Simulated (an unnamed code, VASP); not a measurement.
# Two plane-wave programs on Pt

File INCAR:

```
PREC     = Accurate       # precision mode
ENCUT    = 520            # plane-wave cutoff, eV
EDIFF    = 1E-6           # SCF threshold, eV
ISMEAR   = 0              # smearing method
SIGMA    = 0.15           # smearing width, eV
LREAL    = False          # projectors in reciprocal space
LASPH    = True           # aspherical terms in the spheres
NELM     = 60             # most SCF steps
ALGO     = Fast           # electronic algorithm
ISIF     = 2              # what is computed and relaxed
LWAVE    = False          # write WAVECAR
LCHARG   = False          # write CHGCAR
NBANDS   = 11             # bands
```

KPOINTS

```
regular mesh
0
Gamma
  22 22 22
```

POSCAR

```
Pt
1.0
    0.0000000000      2.2139493597      1.6257030149
    2.2139493597      0.0000000000      1.6257030149
    2.2139493597      2.2139493597      0.0000000000
Pt
1
Direct
    0.0000000000      0.0000000000      0.0000000000
```

Input for the unnamed code:

```yaml
crystal:
  lattice:
    - [0.0, 2.2139493597, 1.6257030149]
    - [2.2139493597, 0.0, 1.6257030149]
    - [2.2139493597, 2.2139493597, 0.0]
  atoms:
    - { symbol: Pt, position: [0.0, 0.0, 0.0] }
basis:
  ecutwfc: 420
kpoints:
  mp_grid: { grid: [22, 22, 22] }
hamiltonian:
  xc: lda
  pseudopotentials: { kind: paw, paw: { folder: soft_1 } }
scf:
  occupations: { method: gaussian, width: 0.15 }
output:
  forces: true
  stress: true
  eigenvalues: true
  write_density: true
  write_potential: true
  elf: true
  volumetric_format: npy
```

Alike in both runs: task single point; functional LDA; k mesh 22 × 22 × 22; occupations gaussian, width 0.15 eV; no spin polarisation.

|  | VASP | unnamed code |
| --- | --- | --- |
| version | VASP 6.6.1 | unnamed code |
| potentials or method | VASP PAW LDA potentials, release 64 (Pt), cutoff 520 eV | scalar-relativistic, plane waves, PAW |
| valence electrons in the cell | 10 | 18 |

VASP gave:

```
gap on the k mesh at the Fermi level (eV)                     : none
pressure (GPa)                                                : -15.8
traceless stress, the component that is largest in VASP (GPa) : 2.19
```

**Question.** Estimate the unnamed code's values.

**Answer.** gap on the k mesh at the Fermi level (eV): none; pressure (GPa): -16.4; traceless stress, the component that is largest in VASP (GPa): 2.21.

LDA's correlation is that of Perdew and Zunger in VASP and of Perdew and Wang (1992) in the unnamed code. A gap of «none» marks a metal or a gap that the smearing closes. VASP's potentials hold 10 valence electrons a cell and the unnamed code's 18, so a difference there can come from the potentials and not from the codes.

Neither program's run includes spin-orbit coupling.

Cost of the runs:

|  | unnamed code | VASP |
| --- | --- | --- |
| wall time | 7.3 s | not given |
| run on | 1 thread | 1 core |
| processor | Intel Xeon 6975P-C (Granite Rapids) | AMD EPYC 7R13 |
| launch command | `dft run input.yaml --threads 1 --pin off --max-ram 2048MiB --backend cpu --events-out ev --progress --plain --runs-dir out` | `mpirun -np 1 vasp_std > vasp.out` |

Each time is that of a single run on a host shared with other jobs, which can slow it. A time includes anything else that the run computed. The unnamed code was a development build.
